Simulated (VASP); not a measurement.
# Al2Cu in VASP: a series of runs, part 2 of 2

VASP 6.6.1. The steps go on from the part before.

**3. Single point, PBEsol**

Input file INCAR:

```
SYSTEM = Al2Cu
  PREC = Accurate
  ENCUT = 520
  EDIFF = 1E-6
  ISMEAR = 0
  SIGMA = 0.1
  LREAL = .FALSE.
  LASPH = .TRUE.
  NELM = 100
  ALGO = Normal
  ISIF = 2
  LWAVE = .FALSE.
  LCHARG = .FALSE.
  GGA = PS
  NBANDS = 36
  ISYM = 0
```

Input file KPOINTS:

```
regular mesh
0
G
  4 5 5
  0 0 0
```

Input file POSCAR:

```
Al2Cu
1.0
    6.0294939349      0.6790786445     -0.3609621109
    0.6949399224      4.6296313580     -0.4853747149
   -0.2281991956     -0.4012136603      4.7167756352
Al Cu
6 3
Direct
    0.4285056897      0.5781514316      0.6032586852
    0.1886156002      0.1487399712      0.5390826750
    0.6464746596      0.0509274392      0.7506612949
    0.5307853205      0.8079650355      0.1715114567
    0.9706482560      0.6759622224      0.3916735042
    0.0863362005      0.9189266520      0.9708282208
    0.3085634858      0.3634445812      0.0711692246
    0.8585383995      0.4862664506      0.8442770995
    0.7585802777      0.2406278017      0.2980576039
```

Potentials or basis: VASP PAW PBE potentials, release 64 (Al, Cu).

On the command line:

```sh
$ cat potpaw_PBE.64/Al/POTCAR potpaw_PBE.64/Cu/POTCAR > POTCAR
$ mpirun -np 1 vasp_std > vasp.out
```

OUTCAR:

```text
SYSTEM = Al2Cu
   PREC = Accurate
   ENCUT = 520
   EDIFF = 1E-6
   ISMEAR = 0
   LREAL = .FALSE.
   LASPH = .TRUE.
   NELM = 100
   ISIF = 2
   GGA = PS
   ISYM = 0

 ion  position               nearest neighbor table
   1  0.429  0.578  0.603-   9 2.60   7 2.62   3 2.67   8 2.69   4 2.69   2 2.74   2 2.75   4 2.77
                             5 2.80   3 2.82   6 2.82   7 2.85
   2  0.189  0.149  0.539-   8 2.60   7 2.62   5 2.67   9 2.69   6 2.69   1 2.74   1 2.75   6 2.77
                             3 2.80   5 2.82   4 2.82   7 2.85
   3  0.646  0.051  0.751-   8 2.64   7 2.64   9 2.65   1 2.67   9 2.69   6 2.71   4 2.72   8 2.73
                             5 2.77   2 2.80   1 2.82   4 2.85
   4  0.531  0.808  0.172-   8 2.63   9 2.69   1 2.69   6 2.71   5 2.71   7 2.71   7 2.72   3 2.72
                             1 2.77   9 2.81   2 2.82   3 2.85
   5  0.971  0.676  0.392-   9 2.64   7 2.64   8 2.65   2 2.67   8 2.69   4 2.71   6 2.72   9 2.73
                             3 2.77   1 2.80   2 2.82   6 2.85
   6  0.086  0.919  0.971-   9 2.63   8 2.69   2 2.69   4 2.71   3 2.71   7 2.71   7 2.72   5 2.72
                             2 2.77   8 2.81   1 2.82   5 2.85
   7  0.309  0.363  0.071-   2 2.62   1 2.62   3 2.64   5 2.64   4 2.71   6 2.71   4 2.72   6 2.72
                             9 2.77   8 2.77   1 2.85   2 2.85
   8  0.859  0.486  0.844-   2 2.60   4 2.63   3 2.64   5 2.65   1 2.69   6 2.69   9 2.69   5 2.69
                             3 2.73   7 2.77   6 2.81
   9  0.759  0.241  0.298-   1 2.60   6 2.63   5 2.64   3 2.65   2 2.69   4 2.69   8 2.69   3 2.69
                             5 2.73   7 2.77   4 2.81

IMPORTANT INFORMATION: All symmetrisations will be switched off!
NOSYMM: (Re-)initialisation of all symmetry stuff for point group C_1.

----------------------------------------------------------------------------------------

                                     Primitive cell

  volume of cell :     128.0600

  direct lattice vectors                    reciprocal lattice vectors
     6.029493935  0.679078644 -0.360962111     0.169000352 -0.024731472  0.006072610
     0.694939922  4.629631358 -0.485374715    -0.023881286  0.221438294  0.017680378
    -0.228199196 -0.401213660  4.716775635     0.010475663  0.020894236  0.214293337

  length of vectors
     6.078341761  4.706592889  4.739305821     0.170908283  0.223422983  0.215564243

  position of ions in fractional coordinates (direct lattice)
     0.428505690  0.578151432  0.603258685
     0.188615600  0.148739971  0.539082675
     0.646474660  0.050927439  0.750661295
     0.530785321  0.807965035  0.171511457
     0.970648256  0.675962222  0.391673504
     0.086336200  0.918926652  0.970828221
     0.308563486  0.363444581  0.071169225
     0.858538399  0.486266451  0.844277099
     0.758580278  0.240627802  0.298057604

  ion indices of the primitive-cell ions
   primitive index   ion index
                 1           1
                 2           2
                 3           3
                 4           4
                 5           5
                 6           6
                 7           7
                 8           8
                 9           9

----------------------------------------------------------------------------------------

 KPOINTS: regular mesh

Automatic generation of k-mesh.
 Grid dimensions read from file:
 generate k-points for:    4    5    5

[... 45 lines left out ...]
   k-points           NKPTS =     51   k-points in BZ     NKDIM =     51   number of bands    NBANDS=     36
   number of dos      NEDOS =    301   number of ions     NIONS =      9
   total plane-waves  NPLWV =  62208
   dimension x,y,z NGX =    48 NGY =   36 NGZ =   36
   dimension x,y,z NGXF=    96 NGYF=   72 NGZF=   72
   ions per type =               6   3
   NGX,Y,Z   is equivalent  to a cutoff of  13.13, 12.72, 12.63 a.u.
   NGXF,Y,Z  is equivalent  to a cutoff of  26.26, 25.43, 25.26 a.u.
 SYSTEM =  Al2Cu
   PREC   = accura    normal or accurate (medium, high low for compatibility)
   ISTART =      0    job   : 0-new  1-cont  2-samecut
   ICHARG =      2    charge: 1-file 2-atom 10-const
   ISPIN  =      1    spin polarized calculation?
   LNONCOLLINEAR =      F non collinear calculations
   LSORBIT =      F    spin-orbit coupling
   LASPH  =      T    aspherical Exc in radial PAW
   ENCUT  =  520.0 eV  38.22 Ry    6.18 a.u.  11.30  8.75  8.81*2*pi/ulx,y,z
   NELM   =    100;   NELMIN=  2; NELMDL= -5     # of ELM steps
   EDIFF  = 0.1E-05   stopping-criterion for ELM
   LREAL  =      F    real-space projection
   EDIFFG = 0.1E-04   stopping-criterion for IOM
   NSW    =      0    number of steps for IOM
   IBRION =     -1    ionic relax: 0-MD 1-quasi-New 2-CG
   NFREE  =      0    steps in history (QN), initial steepest desc. (CG)
   ISIF   =      2    stress and relaxation
   ISYM   =      0    0-nonsym 1-usesym 2-fastsym
   POTIM  = 0.5000    time-step for ionic-motion
   TEBEG  =    0.0;   TEEND  =   0.0 temperature during run
   PSTRESS=    0.0 pullay stress
   NELECT =      51.0000    total number of electrons
   NUPDOWN=      -1.0000    fix difference up-down
   EMIN   =  10.00;   EMAX   =-10.00  energy-range for DOS
   EFERMI =   0.00;   METHOD = LEGACY
   ISMEAR =     0;   SIGMA  =   0.10  broadening in eV -4-tet -1-fermi 0-gaus
   EFERMI_NEDOS =   21; number of points for ismear=-14 and -15
   IALGO  =     38    algorithm
   IMIX   =      4    mixing-type and parameters
     AMIX     =   0.40;   BMIX     =  1.00
     AMIX_MAG =   1.60;   BMIX_MAG =  1.00
  volume/ion in A,a.u.               =      14.23        96.02
  Fermi-wavevector in a.u.,A,eV,Ry     =   1.204464  2.276106 19.738414  1.450732
  Thomas-Fermi vector in A             =   2.340188
   LORBIT       =      0    0 simple, 1 ext, 2 COOP (PROOUT), +10 PAW based schemes
   GGA     = PS    functional components
   LHFCALC =     F    Hartree Fock is set to
   AEXX    =    0.0000 exact exchange contribution
   IVDW    =     0    specifies the selected vdW correction
   LEPSILON=     F    determine dielectric tensor
   LRPA    =     F    only Hartree local field effects (RPA)
 non-spin polarized calculation
 Gauss-broadening in eV      SIGMA  =   0.10
  energy-cutoff  :      520.00
  volume of cell :      128.06
 maximum number of plane-waves:      3464
 NGX is ok and might be reduce to    48

 number of electron      51.0000009 magnetization

 Free energy of the ion-electron system (eV)
  ---------------------------------------------------
  ext. energy  EPLUGINS =         0.00000000
  ---------------------------------------------------
  free energy    TOTEN  =       -38.14183170 eV

  energy without entropy =      -38.12813046  energy(sigma->0) =      -38.13498108

 E-fermi :   8.4302     XC(G=0): -11.1696

 val. band max:        8.4271417568   @ k =   0.2500  -0.4000   0.4000
 cond. band min:       8.4634928651   @ k =   0.0000   0.0000   0.0000
 fundamental gap:      0.0363511084
 Fermi energy:         8.4301676780

 k-point     1 :       0.0000    0.0000    0.0000
  band No.  band energies     occupation
      1      -2.7536      2.00000
      2       1.3856      2.00000
      3       1.4200      2.00000
      4       2.9943      2.00000
      5       3.1215      2.00000
      6       3.8307      2.00000
[... 925 lines left out ...]
     35      14.3058      0.00000
     36      15.1268      0.00000

 [... further k-points ...]

------------------------ aborting loop because EDIFF is reached ----------------------------------------

  FORCE on cell =-STRESS in cart. coord.  units (eV):
  Direction    XX          YY          ZZ          XY          YZ          ZX
  --------------------------------------------------------------------------------------
  -------------------------------------------------------------------------------------
  Total        0.2034932      0.2515137      0.3716425     -0.1014287      0.0212512      0.0014785
  in kB        2.5459317      3.1467234      4.6496711     -1.2689887      0.2658774      0.0184982
  external PRESSURE =       3.4474421 kB  Pullay stress =       0.0000000 kB

 VOLUME and BASIS-vectors are now :
 -----------------------------------------------------------------------------
  energy-cutoff  :      520.00
  volume of cell :      128.06
      direct lattice vectors                 reciprocal lattice vectors
     6.029493935  0.679078644 -0.360962111     0.169000352 -0.024731472  0.006072610
     0.694939922  4.629631358 -0.485374715    -0.023881286  0.221438294  0.017680378
    -0.228199196 -0.401213660  4.716775635     0.010475663  0.020894236  0.214293337

 POSITION                                       TOTAL-FORCE (eV/Angst)
 -----------------------------------------------------------------------------------
      2.84779      2.72558      2.41014         0.001073      0.007713      0.010453
      1.11760      0.60041      2.40245        -0.001193     -0.007425     -0.010466
      3.76201      0.37361      3.28263         0.006514     -0.013093     -0.006319
      3.72272      4.03221      0.22522         0.008098      0.001606      0.009319
      6.23289      3.63146      1.16897        -0.006608      0.013348      0.006389
      0.93762      3.92341      4.10199        -0.008192     -0.001325     -0.009312
      2.09681      1.86360      0.04790        -0.000087     -0.000552      0.000403
      5.32181      2.49551      3.43634         0.001895      0.000202      0.000693
      4.67306      1.50957      1.01526        -0.001501     -0.000474     -0.001162
 -----------------------------------------------------------------------------------
    total drift:                                0.000451     -0.001224     -0.000148

  FREE ENERGIE OF THE ION-ELECTRON SYSTEM (eV)
  ---------------------------------------------------
  free  energy   TOTEN  =       -38.1418317049 eV

  energy  without entropy=      -38.1281304566  energy(sigma->0) =      -38.13498108
```

Wall time 2.5 min (1 thread of AMD EPYC 9R45 (Zen 5), shared host); peak memory 0.31 GiB.

Results:

```
Free energy            : -38.1418 eV
Pressure               : 0.3 GPa
Largest force          : 0.016 eV/Å
Band gap on the k mesh : zero (an odd number of electrons rules out a gap without spin polarisation)
```

Forces in eV/Å, atoms in the order of the input:
```
Al   0.001  0.008  0.010
Al  -0.001 -0.007 -0.010
Al   0.007 -0.013 -0.006
Al   0.008  0.002  0.009
Al  -0.007  0.013  0.006
Al  -0.008 -0.001 -0.009
Cu   0.000 -0.001  0.000
Cu   0.002  0.000  0.001
Cu  -0.002  0.000 -0.001
```

Stress tensor (GPa, compression positive):
```
 0.25 -0.13  0.00
-0.13  0.31  0.03
 0.00  0.03  0.46
```

Caveat: the PAW data sets were made with another functional, which shifts forces and pressure a little.

The gap in the log of VASP goes by the Fermi energy; the results here count the filled bands.